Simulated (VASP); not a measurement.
# Al3Co2Ni: relaxation of cell and atoms with PBE

The system is Al3Co2Ni.

```
Al Co Ni
1.0
     2.84344    0.00000    0.00000
     0.00000    2.84344    0.00000
     0.00000    0.00000    8.74400
Al Co Ni
3 2 1
Direct
  0.00000 0.00000 0.33009
  0.00000 0.00000 0.66991
  0.00000 0.00000 0.00000
  0.50000 0.50000 0.83409
  0.50000 0.50000 0.16591
  0.50000 0.50000 0.50000
```

```yaml
Program: VASP 6.6.1
Task: relaxation of cell and atoms
Functional: PBE
Potentials_or_basis: VASP PAW PBE potentials, release 64 (Al, Co, Ni)
Cutoff: 600 eV
k_mesh: 14 × 14 × 4
Occupations: fermi-dirac, width 0.15 eV
Spin: no spin polarisation
Dipole_correction: no
Further_INCAR_settings: ALGO = Fast; EDIFF = 1e-07; IBRION = 2; EDIFFG = -0.001; NSW = 80; ISIF = 3
```

```yaml
Relaxed_volume: 11.80 Å³/atom
Relaxed_cell: a = 2.866 Å, b = 2.866 Å, c = 8.622 Å, α = 90.00°, β = 90.00°, γ = 90.00°
Space_group_after_relaxing_to_0.1_Å: P4/mmm (No. 123)
Energy_gained_by_relaxing: 0.8 meV/atom
Ionic_steps: 17
Pressure_after_relaxing: 0.0 GPa
Band_gap_on_the_k_mesh: zero (an odd number of electrons rules out a gap without spin polarisation)
```

Step by step:
| step | energy change (eV) | largest force (eV/Å) | pressure (GPa) | volume (Å³) |
| --- | --- | --- | --- | --- |
| 1 | 0.0000 | 0.0538 | 0.27 | 70.70 |
| 2 | -0.0020 | 0.0149 | -0.24 | 70.90 |
| 3 | -0.0027 | 0.0196 | -0.67 | 71.08 |
| 4 | -0.0039 | 0.0404 | -0.18 | 70.90 |
| 5 | -0.0043 | 0.0548 | 0.10 | 70.78 |
| 6 | -0.0043 | 0.0581 | 0.19 | 70.75 |
| 7 | -0.0046 | 0.0426 | 0.08 | 70.78 |
| 8 | -0.0047 | 0.0217 | -0.03 | 70.82 |
| 9 | -0.0048 | 0.0129 | -0.01 | 70.80 |
| 10 | -0.0048 | 0.0078 | 0.02 | 70.79 |
| 11 | -0.0048 | 0.0086 | 0.13 | 70.76 |
| 12 | -0.0048 | 0.0082 | 0.07 | 70.77 |
| 13 | -0.0048 | 0.0025 | -0.07 | 70.82 |
| 14 | -0.0048 | 0.0045 | 0.01 | 70.80 |
| 15 | -0.0048 | 0.0023 | -0.03 | 70.80 |
| 16 | -0.0048 | 0.0036 | -0.01 | 70.80 |
| 17 | -0.0048 | 0.0002 | -0.01 | 70.80 |

Final structure:
```cif
data_structure
_symmetry_space_group_name_H-M 'P 1'
_symmetry_Int_Tables_number 1
_cell_length_a 2.8655
_cell_length_b 2.8655
_cell_length_c 8.6219
_cell_angle_alpha 90.000
_cell_angle_beta 90.000
_cell_angle_gamma 90.000
_cell_volume 70.80
loop_
_atom_site_label
_atom_site_type_symbol
_atom_site_fract_x
_atom_site_fract_y
_atom_site_fract_z
_atom_site_occupancy
Al1 Al 0.00000 0.00000 0.33004 1
Al2 Al 0.00000 0.00000 0.66996 1
Al3 Al 0.00000 0.00000 0.00000 1
Co1 Co 0.50000 0.50000 0.83346 1
Co2 Co 0.50000 0.50000 0.16654 1
Ni1 Ni 0.50000 0.50000 0.50000 1
```

Levels at points of the mesh, in eV from the Fermi level:
| k point | band 15 | band 16 | band 17 | band 18 | band 19 | band 20 | band 21 | band 22 |
| --- | --- | --- | --- | --- | --- | --- | --- | --- |
| (0.00, 0.00, 0.00) | -0.91 | -0.91 | -0.74 | -0.69 | 0.12 | 0.62 | 5.73 | 5.83 |
| (0.50, 0.00, 0.00) | -1.58 | -1.48 | -1.23 | -0.79 | -0.75 | 0.07 | 0.17 | 3.47 |
| (0.50, 0.50, 0.00) | -1.05 | -0.17 | -0.15 | 0.87 | 0.87 | 0.96 | 0.96 | 1.84 |
| (0.00, 0.00, 0.50) | -1.01 | -1.01 | -0.74 | -0.69 | -0.09 | 2.75 | 2.81 | 6.47 |
| (0.50, 0.00, 0.50) | -1.58 | -1.47 | -1.14 | -0.86 | -0.80 | -0.06 | 0.21 | 2.11 |
| (0.50, 0.50, 0.50) | -0.59 | -0.59 | -0.44 | -0.17 | -0.15 | 1.93 | 2.25 | 2.29 |

Wall time 50 min on 1 thread of Oxide Virtual Turin-like Processor, with other jobs on the host, peak memory 0.34 GiB.

Caveat: the run has no spin polarisation. Spin polarisation is off, so any magnetic state and its effect on volume and gap are missing.
